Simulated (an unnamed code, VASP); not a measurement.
**Two plane-wave programs on Yb**

```
Yb
1.0
     6.57892    0.00000    0.00000
     0.00000    6.57892    0.00000
     0.00000    0.00000    6.57892
Yb
8
Direct
  0.00000 0.00000 0.00000
  0.50000 0.50000 0.50000
  0.25000 0.00000 0.50000
  0.75000 0.00000 0.50000
  0.50000 0.25000 0.00000
  0.50000 0.75000 0.00000
  0.00000 0.50000 0.25000
  0.00000 0.50000 0.75000
```

Alike in both runs: functional r2SCAN; k mesh 4 × 4 × 4; occupations fermi-dirac, width 0.1 eV; no spin polarisation.

The unnamed code relaxed the structure, and its values are those at the end. VASP's run is a single point on that final structure, the one shown.

|  | VASP | unnamed code |
| --- | --- | --- |
| version | VASP 6.6.1 | unnamed code |
| potentials or method | VASP PAW PBE potentials, release 64 (Yb) | plane waves (500 eV) with PAW, scalar-relativistic |
| plane-wave cutoff (eV) | 520 | 500 |
| valence electrons in the cell | 192 | 192 |

The unnamed code gave:

| Item | Value |
| --- | --- |
| pressure (GPa) | 0.0 |

What did VASP give for the same quantities?

Pressure (GPa): -0.3.

VASP's potentials were made for PBE, not for r2SCAN.

Spin-orbit coupling is off throughout.
